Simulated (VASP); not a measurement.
# TiC (NiAs type) (P6_3/mmc) in VASP: further runs

Runs on TiC (NiAs type). Level: PBE. Tasks: single point.

Everything below comes from runs of VASP 6.6.1. Logs are shortened: lines on timing, memory, paths and dates and some standing lists are left out, and cuts for length are marked.

### Step 1. The cell of the first run

The structure is hexagonal, space group P6_3/mmc (No. 194). Conventional cell: a = 2.901 Å, b = 2.901 Å, c = 5.205 Å, α = 90.00°, β = 90.00°, γ = 120.00°. Ti (site symmetry -3m) has 6 C at 2.12 Å and 8 Ti at 2.60 to 2.90 Å within 3.0 Å. Within 3.1 Å of C (site symmetry -6m2) lie 6 Ti at 2.12 Å and 12 C at 2.90 to 3.10 Å.

### Step 2. Single point, PBE

INCAR reads:

```
ALGO = Normal ; EDIFF = 1E-6
ENCUT = 600 ; GGA = PE
GGA_COMPAT = F ; ISIF = 2
ISMEAR = -1 ; LASPH = T
LCHARG = F ; LREAL = F
LWAVE = F ; NBANDS = 24
NELM = 120 ; PREC = Accurate
SIGMA = 0.05
```

KPOINTS reads:

```
k-points
0
Gamma
  10 10 6
```

POSCAR reads:

```
TiC
1.0
    2.9012068240      0.0000000000      0.0000000000
   -1.4506034120      2.5125188112      0.0000000000
    0.0000000000      0.0000000000      5.2051427506
Ti C
2 2
Direct
    0.0000000000      0.0000000000      0.0000000000
    0.0000000000      0.0000000000      0.5000000000
    0.3333333333      0.6666666667      0.2500000000
    0.6666666667      0.3333333333      0.7500000000
```

Potentials or basis: VASP PAW PBE potentials, release 64 (Ti_sv, C).

Run with:

```sh
cat potpaw_PBE.64/Ti_sv/POTCAR potpaw_PBE.64/C/POTCAR > POTCAR
mpirun -np 1 vasp_std > vasp.out
```

OUTCAR:

```text
EDIFF = 1E-6
   ENCUT = 600
   GGA = PE
   ISIF = 2
   ISMEAR = -1
   LASPH = T
   LREAL = F
   NELM = 120
   PREC = Accurate

 ion  position               nearest neighbor table
   1  0.000  0.000  0.000-   3 2.12   4 2.12   3 2.12   4 2.12   4 2.12   3 2.12   2 2.60   2 2.60

   2  0.000  0.000  0.500-   3 2.12   4 2.12   3 2.12   4 2.12   4 2.12   3 2.12   1 2.60   1 2.60

   3  0.333  0.667  0.250-   1 2.12   2 2.12   1 2.12   2 2.12   1 2.12   2 2.12
   4  0.667  0.333  0.750-   1 2.12   2 2.12   1 2.12   2 2.12   1 2.12   2 2.12

  LATTYP: Found a hexagonal cell.
 ALAT       =     2.9012068240
 C/A-ratio  =     1.7941301901

  Lattice vectors:

 A1 = (   2.9012068240,   0.0000000000,   0.0000000000)
 A2 = (  -1.4506034120,   2.5125188112,   0.0000000000)
 A3 = (   0.0000000000,   0.0000000000,   5.2051427506)

Analysis of symmetry for initial positions (statically):
=====================================================================
 Subroutine PRICEL returns:
 Original cell was already a primitive cell.

 Routine SETGRP: Setting up the symmetry group for a
 hexagonal supercell.

 Subroutine GETGRP returns: Found 24 space group operations
 (whereof 12 operations were pure point group operations)
 out of a pool of 24 trial point group operations.

The static configuration has the point symmetry D_3d.
 The point group associated with its full space group is D_6h.

Analysis of symmetry for dynamics (positions and initial velocities):
=====================================================================
 Subroutine PRICEL returns:
 Original cell was already a primitive cell.

 Routine SETGRP: Setting up the symmetry group for a
 hexagonal supercell.

 Subroutine GETGRP returns: Found 24 space group operations
 (whereof 12 operations were pure point group operations)
 out of a pool of 24 trial point group operations.

The dynamic configuration has the point symmetry D_3d.
 The point group associated with its full space group is D_6h.

 Subroutine INISYM returns: Found 24 space group operations
 (whereof 12 operations are pure point group operations),
 and found     1 'primitive' translations

----------------------------------------------------------------------------------------

                                     Primitive cell

  volume of cell :      37.9420

  direct lattice vectors                    reciprocal lattice vectors
     2.901206824  0.000000000  0.000000000     0.344684147  0.199003485  0.000000000
    -1.450603412  2.512518811  0.000000000     0.000000000  0.398006970  0.000000000
     0.000000000  0.000000000  5.205142751     0.000000000  0.000000000  0.192117690

  length of vectors
     2.901206824  2.901206824  5.205142751     0.398006970  0.398006970  0.192117690

  position of ions in fractional coordinates (direct lattice)
     0.000000000  0.000000000  0.000000000
     0.000000000  0.000000000  0.500000000
     0.333333333  0.666666667  0.250000000
     0.666666667  0.333333333  0.750000000

  ion indices of the primitive-cell ions
   primitive index   ion index
                 1           1
                 2           2
                 3           3
                 4           4

----------------------------------------------------------------------------------------

 KPOINTS: k-points

Automatic generation of k-mesh.
 Grid dimensions read from file:
 generate k-points for:   10   10    6

 Generating k-lattice:

  Cartesian coordinates                     Fractional coordinates (reciprocal lattice)
     0.034468415  0.019900349  0.000000000     0.100000000  0.000000000  0.000000000
     0.000000000  0.039800697  0.000000000     0.000000000  0.100000000  0.000000000
     0.000000000  0.000000000  0.032019615     0.000000000  0.000000000  0.166666667

  Length of vectors
     0.039800697  0.039800697  0.032019615

  Shift w.r.t. Gamma in fractional coordinates (k-lattice)
     0.000000000  0.000000000  0.000000000

 Subroutine IBZKPT returns following result:
 ===========================================

 Found     56 irreducible k-points:

 Following reciprocal coordinates:
            Coordinates               Weight
  0.000000  0.000000  0.000000      1.000000
  0.100000  0.000000  0.000000      6.000000
  0.200000  0.000000  0.000000      6.000000
  0.300000  0.000000  0.000000      6.000000
  0.400000  0.000000  0.000000      6.000000
  0.500000  0.000000  0.000000      3.000000
[... 16 lines left out ...]
  0.300000  0.100000  0.166667     24.000000
  0.400000  0.100000  0.166667     24.000000
 [... further k-points ...]
   k-points           NKPTS =     56   k-points in BZ     NKDIM =     56   number of bands    NBANDS=     24
   number of dos      NEDOS =    301   number of ions     NIONS =      4
   total plane-waves  NPLWV =  24192
   dimension x,y,z NGX =    24 NGY =   24 NGZ =   42
   dimension x,y,z NGXF=    48 NGYF=   48 NGZF=   84
   ions per type =               2   2
   NGX,Y,Z   is equivalent  to a cutoff of  13.75, 13.75, 13.41 a.u.
   NGXF,Y,Z  is equivalent  to a cutoff of  27.51, 27.51, 26.83 a.u.
 SYSTEM =  unknown system
   PREC   = accura    normal or accurate (medium, high low for compatibility)
   ISTART =      0    job   : 0-new  1-cont  2-samecut
   ICHARG =      2    charge: 1-file 2-atom 10-const
   ISPIN  =      1    spin polarized calculation?
   LNONCOLLINEAR =      F non collinear calculations
   LSORBIT =      F    spin-orbit coupling
   LASPH  =      T    aspherical Exc in radial PAW
   ENCUT  =  600.0 eV  44.10 Ry    6.64 a.u.   5.79  5.79 10.40*2*pi/ulx,y,z
   NELM   =    120;   NELMIN=  2; NELMDL= -5     # of ELM steps
   EDIFF  = 0.1E-05   stopping-criterion for ELM
   LREAL  =      F    real-space projection
   EDIFFG = 0.1E-04   stopping-criterion for IOM
   NSW    =      0    number of steps for IOM
   IBRION =     -1    ionic relax: 0-MD 1-quasi-New 2-CG
   NFREE  =      0    steps in history (QN), initial steepest desc. (CG)
   ISIF   =      2    stress and relaxation
   ISYM   =      2    0-nonsym 1-usesym 2-fastsym
   POTIM  = 0.5000    time-step for ionic-motion
   TEBEG  =    0.0;   TEEND  =   0.0 temperature during run
   PSTRESS=    0.0 pullay stress
   NELECT =      32.0000    total number of electrons
   NUPDOWN=      -1.0000    fix difference up-down
   EMIN   =  10.00;   EMAX   =-10.00  energy-range for DOS
   EFERMI =   0.00;   METHOD = LEGACY
   ISMEAR =    -1;   SIGMA  =   0.05  broadening in eV -4-tet -1-fermi 0-gaus
   EFERMI_NEDOS =   21; number of points for ismear=-14 and -15
   IALGO  =     38    algorithm
   IMIX   =      4    mixing-type and parameters
     AMIX     =   0.40;   BMIX     =  1.00
     AMIX_MAG =   1.60;   BMIX_MAG =  1.00
  volume/ion in A,a.u.               =       9.49        64.01
  Fermi-wavevector in a.u.,A,eV,Ry     =   1.546742  2.922919 32.550734  2.392411
  Thomas-Fermi vector in A             =   2.651935
   LORBIT       =      0    0 simple, 1 ext, 2 COOP (PROOUT), +10 PAW based schemes
   GGA     = PE    functional components
   LHFCALC =     F    Hartree Fock is set to
   AEXX    =    0.0000 exact exchange contribution
   IVDW    =     0    specifies the selected vdW correction
   LEPSILON=     F    determine dielectric tensor
   LRPA    =     F    only Hartree local field effects (RPA)
 non-spin polarized calculation
  energy-cutoff  :      600.00
  volume of cell :       37.94
 maximum number of plane-waves:      1282
 NGX is ok and might be reduce to    24

 number of electron      31.9999994 magnetization

 Free energy of the ion-electron system (eV)
  ---------------------------------------------------
  ext. energy  EPLUGINS =         0.00000000
  ---------------------------------------------------
  free energy    TOTEN  =       -35.12330618 eV

  energy without entropy =      -35.11397702  energy(sigma->0) =      -35.11864160

 E-fermi :  10.0496     XC(G=0): -13.0084

 val. band max:       10.0421995546   @ k =   0.2000   0.0000   0.1667
 cond. band min:      10.0724104214   @ k =   0.5000   0.0000   0.3333
 fundamental gap:      0.0302108667
 Fermi energy:        10.0495685310

 k-point     1 :       0.0000    0.0000    0.0000
  band No.  band energies     occupation
      1     -46.2068      2.00000
      2     -46.0548      2.00000
      3     -22.9503      2.00000
      4     -22.2224      2.00000
      5     -22.2224      2.00000
      6     -22.1092      2.00000
[... 16 lines left out ...]
     23      13.9453      0.00000
     24      15.7008      0.00000

 k-point     2 :       0.1000    0.0000    0.0000
  band No.  band energies     occupation
      1     -46.1976      2.00000
      2     -46.0463      2.00000
      3     -22.9341      2.00000
      4     -22.2875      2.00000
      5     -22.2365      2.00000
      6     -22.1653      2.00000
[... 16 lines left out ...]
     23      14.4001      0.00000
     24      15.6887      0.00000

 k-point     3 :       0.2000    0.0000    0.0000
  band No.  band energies     occupation
      1     -46.1735      2.00000
      2     -46.0240      2.00000
      3     -22.8918      2.00000
      4     -22.4551      2.00000
      5     -22.3105      2.00000
      6     -22.2734      2.00000
[... 16 lines left out ...]
     23      15.4979      0.00000
     24      15.8848      0.00000
[... 514 lines left out ...]
 k-point    23 :       0.3000    0.1000    0.1667
  band No.  band energies     occupation
      1     -46.1170      2.00000
      2     -45.9907      2.00000
      3     -22.7487      2.00000
      4     -22.7252      2.00000
      5     -22.5710      2.00000
      6     -22.3638      2.00000
[... 16 lines left out ...]
     23      15.1623      0.00000
     24      16.9500      0.00000

 k-point    24 :       0.4000    0.1000    0.1667
  band No.  band energies     occupation
      1     -46.1002      2.00000
      2     -45.9750      2.00000
      3     -22.8307      2.00000
      4     -22.7151      2.00000
      5     -22.6619      2.00000
      6     -22.3962      2.00000
[... 16 lines left out ...]
     23      14.9399      0.00000
     24      17.3749      0.00000

 [... further k-points ...]

------------------------ aborting loop because EDIFF is reached ----------------------------------------

  FORCE on cell =-STRESS in cart. coord.  units (eV):
  Direction    XX          YY          ZZ          XY          YZ          ZX
  --------------------------------------------------------------------------------------
  -------------------------------------------------------------------------------------
  Total        8.8353269      8.8353269      8.8215567     -0.0000000      0.0000000      0.0000000
  in kB      373.0890901    373.0890901    372.5076148     -0.0000000      0.0000000      0.0000000
  external PRESSURE =     372.8952650 kB  Pullay stress =       0.0000000 kB

 VOLUME and BASIS-vectors are now :
 -----------------------------------------------------------------------------
  energy-cutoff  :      600.00
  volume of cell :       37.94
      direct lattice vectors                 reciprocal lattice vectors
     2.901206824  0.000000000  0.000000000     0.344684147  0.199003485  0.000000000
    -1.450603412  2.512518811  0.000000000     0.000000000  0.398006970  0.000000000
     0.000000000  0.000000000  5.205142751     0.000000000  0.000000000  0.192117690

 POSITION                                       TOTAL-FORCE (eV/Angst)
 -----------------------------------------------------------------------------------
      0.00000      0.00000      0.00000        -0.000000      0.000000     -0.000000
      0.00000      0.00000      2.60257        -0.000000      0.000000     -0.000000
     -0.00000      1.67501      1.30129         0.000000      0.000000      0.000000
      1.45060      0.83751      3.90386        -0.000000     -0.000000     -0.000000
 -----------------------------------------------------------------------------------
    total drift:                               -0.000000      0.000000      0.000000

  FREE ENERGIE OF THE ION-ELECTRON SYSTEM (eV)
  ---------------------------------------------------
  free  energy   TOTEN  =       -35.1233061777 eV

  energy  without entropy=      -35.1139770175  energy(sigma->0) =      -35.11864160
```

It took 41 s on 1 thread of Intel Xeon 8481C, shared host; peak memory 0.2 GiB.

Results:

```yaml
Free_energy: -35.1233 eV
Pressure: 37.3 GPa
Band_gap_on_the_k_mesh: zero (bands 16 and 17 overlap by 1.39 eV)
```

Caveat: the cell stands under pressure.

### Step 3. Single point, PBE (10.13 Å³/atom)

This run uses another cell than the first one, of 10.13 Å³/atom.

INCAR reads:

```
SYSTEM = TiC
  PREC = Accurate
  ENCUT = 600
  EDIFF = 1E-6
  ISMEAR = -1
  SIGMA = 0.05
  LREAL = .False.
  LASPH = .True.
  NELM = 120
  ALGO = Normal
  ISIF = 2
  LWAVE = .False.
  LCHARG = .False.
  GGA = PE
  NBANDS = 24
  GGA_COMPAT = .False.
```

KPOINTS reads:

```
Automatic mesh
0
Gamma
  10 10 6
  0 0 0
```

POSCAR reads:

```
TiC
1.0
    2.9731116819      0.0000000000      0.0000000000
   -1.4865558409      2.5747902448      0.0000000000
    0.0000000000      0.0000000000      5.2943513596
Ti C
2 2
Direct
    0.0000000000      0.0000000000      0.0000000000
    0.0000000000      0.0000000000      0.5000000000
    0.3333333333      0.6666666667      0.2500000000
    0.6666666667      0.3333333333      0.7500000000
```

Potentials or basis: VASP PAW PBE potentials, release 64 (Ti_sv, C).

Run with:

```sh
cat potpaw_PBE.64/Ti_sv/POTCAR potpaw_PBE.64/C/POTCAR > POTCAR
mpirun -np 1 vasp_std > vasp.out
```

Wall time 66 s (1 thread of Intel Xeon 8481C, shared host); peak memory 0.2 GiB.

Results (log left out):

```
Free energy            : -35.5475 eV
Pressure               : 15.8 GPa
Band gap on the k mesh : zero (bands 16 and 17 overlap by 1.35 eV)
```

Levels at points of the mesh, in eV from the Fermi level:
| k point | band 12 | band 13 | band 14 | band 15 | band 16 | band 17 | band 18 | band 19 | band 20 | band 21 |
| --- | --- | --- | --- | --- | --- | --- | --- | --- | --- | --- |
| (0.00, 0.00, 0.00) | -2.22 | -2.22 | -1.12 | 1.27 | 1.27 | 1.31 | 1.31 | 1.37 | 2.23 | 2.23 |
| (0.50, 0.00, 0.00) | -3.59 | -2.51 | -2.34 | -1.27 | -1.00 | 0.63 | 1.41 | 3.15 | 3.37 | 3.74 |
| (0.00, 0.00, 0.50) | -2.90 | -1.12 | -1.12 | -1.12 | -1.12 | 2.06 | 2.06 | 2.06 | 2.06 | 2.71 |
| (0.50, 0.00, 0.50) | -4.58 | -2.03 | -2.03 | -1.38 | -1.38 | 0.73 | 0.73 | 3.54 | 3.54 | 4.08 |

Caveat: the cell stands under pressure.

### Step 4. Single point, PBE (5.93 Å³/atom)

This run uses another cell than the first one, of 5.93 Å³/atom.

INCAR reads:

```
SYSTEM = TiC
PREC = Accurate
ENCUT = 600
EDIFF = 1E-6
ISMEAR = -1
SIGMA = 0.05
LREAL = .FALSE.
LASPH = .TRUE.
NELM = 120
ALGO = Normal
ISIF = 2
LWAVE = .FALSE.
LCHARG = .TRUE.
GGA = PE
LELF = .TRUE.
LVHAR = .TRUE.
NBANDS = 24
GGA_COMPAT = .FALSE.
```

KPOINTS reads:

```
regular mesh
0
G
  10 10 6
  0 0 0
```

POSCAR reads:

```
TiC
1.0
    2.4346959045      0.0000000000      0.0000000000
   -1.2173479522      2.1085085038      0.0000000000
    0.0000000000      0.0000000000      4.6193470520
Ti C
2 2
Direct
    0.0000000000      0.0000000000      0.0000000000
    0.0000000000      0.0000000000      0.5000000000
    0.3333333333      0.6666666667      0.2500000000
    0.6666666667      0.3333333333      0.7500000000
```

Potentials or basis: VASP PAW PBE potentials, release 64 (Ti_sv, C).

Run with:

```sh
cat potpaw_PBE.64/Ti_sv/POTCAR potpaw_PBE.64/C/POTCAR > POTCAR
mpirun -np 1 vasp_std > vasp.out
```

OUTCAR:

```text
SYSTEM = TiC
   PREC = Accurate
   ENCUT = 600
   EDIFF = 1E-6
   ISMEAR = -1
   LREAL = .FALSE.
   LASPH = .TRUE.
   NELM = 120
   ISIF = 2
   GGA = PE

 ion  position               nearest neighbor table
   1  0.000  0.000  0.000-   3 1.82   4 1.82   3 1.82   4 1.82   4 1.82   3 1.82   2 2.31   2 2.31

   2  0.000  0.000  0.500-   3 1.82   4 1.82   3 1.82   4 1.82   4 1.82   3 1.82   1 2.31   1 2.31

   3  0.333  0.667  0.250-   1 1.82   2 1.82   1 1.82   2 1.82   1 1.82   2 1.82
   4  0.667  0.333  0.750-   1 1.82   2 1.82   1 1.82   2 1.82   1 1.82   2 1.82

  LATTYP: Found a hexagonal cell.
 ALAT       =     2.4346959045
 C/A-ratio  =     1.8972993890

  Lattice vectors:

 A1 = (   2.4346959045,   0.0000000000,   0.0000000000)
 A2 = (  -1.2173479522,   2.1085085038,   0.0000000000)
 A3 = (   0.0000000000,   0.0000000000,   4.6193470520)

Analysis of symmetry for initial positions (statically):
=====================================================================
 Subroutine PRICEL returns:
 Original cell was already a primitive cell.

 Routine SETGRP: Setting up the symmetry group for a
 hexagonal supercell.

[... 172 lines left out ...]
 E-fermi :  17.2803     XC(G=0): -15.6807

 val. band max:       17.2700334307   @ k =   0.2000   0.1000   0.1667
 cond. band min:      17.3369704537   @ k =   0.3000   0.0000   0.1667
 fundamental gap:      0.0669370230
 Fermi energy:        17.2802930000

 k-point     1 :       0.0000    0.0000    0.0000
  band No.  band energies     occupation
      1     -38.7668      2.00000
      2     -38.1713      2.00000
      3     -16.9457      2.00000
      4     -13.5661      2.00000
      5     -13.5661      2.00000
      6     -13.5605      2.00000
[... 637 lines left out ...]
     23      25.1254      0.00000
     24      29.6098      0.00000

 [... further k-points ...]

------------------------ aborting loop because EDIFF is reached ----------------------------------------

  FORCE on cell =-STRESS in cart. coord.  units (eV):
  Direction    XX          YY          ZZ          XY          YZ          ZX
  --------------------------------------------------------------------------------------
  -------------------------------------------------------------------------------------
  Total       60.6610771     60.6610771     60.6073721      0.0000000      0.0000000      0.0000000
  in kB     4098.4536278   4098.4536278   4094.8251489      0.0000001      0.0000000      0.0000000
  external PRESSURE =    4097.2441349 kB  Pullay stress =       0.0000000 kB

 VOLUME and BASIS-vectors are now :
 -----------------------------------------------------------------------------
  energy-cutoff  :      600.00
  volume of cell :       23.71
      direct lattice vectors                 reciprocal lattice vectors
     2.434695904  0.000000000  0.000000000     0.410728912  0.237134448  0.000000000
    -1.217347952  2.108508504  0.000000000     0.000000000  0.474268896  0.000000000
     0.000000000  0.000000000  4.619347052     0.000000000  0.000000000  0.216480812

 POSITION                                       TOTAL-FORCE (eV/Angst)
 -----------------------------------------------------------------------------------
      0.00000      0.00000      0.00000        -0.000000      0.000000      0.000000
      0.00000      0.00000      2.30967        -0.000000      0.000000      0.000000
     -0.00000      1.40567      1.15484         0.000000      0.000000     -0.000000
      1.21735      0.70284      3.46451         0.000000     -0.000000      0.000000
 -----------------------------------------------------------------------------------
    total drift:                               -0.000000      0.000000      0.000000

  FREE ENERGIE OF THE ION-ELECTRON SYSTEM (eV)
  ---------------------------------------------------
  free  energy   TOTEN  =       -19.9428408167 eV

  energy  without entropy=      -19.9328353819  energy(sigma->0) =      -19.93783810
```

Wall time 44 s (1 thread of Intel Xeon 8481C, shared host); peak memory 0.17 GiB.

What came out:

```yaml
Free_energy: -19.9428 eV
Pressure: 409.7 GPa
Band_gap_on_the_k_mesh: zero (bands 16 and 17 overlap by 2.08 eV)
```

Caveat: the cell stands under pressure.

### Step 5. Summary

```tsv
cell	gap on the mesh (eV)	pressure (GPa)
a = 2.901, b = 2.901, c = 5.205 Å, angles 90.0, 90.0, 120.0°, 4 atoms	none	37.3
a = 2.973, b = 2.973, c = 5.294 Å, angles 90.0, 90.0, 120.0°, 4 atoms	none	15.8
a = 2.435, b = 2.435, c = 4.619 Å, angles 90.0, 90.0, 120.0°, 4 atoms	none	409.7
```

Alike in all rows: task single point; level PBE; potentials or basis VASP PAW PBE potentials, release 64 (Ti_sv, C); no spin polarisation; k mesh 10 × 10 × 6; cutoff (eV) 600; smearing fermi-dirac 0.05 eV.

Caveats: the cell stands under pressure.

Total energies depend on the potentials used, so only differences within one code and one set of settings carry meaning.

The gap in the log of VASP goes by the Fermi energy; the results here count the filled bands.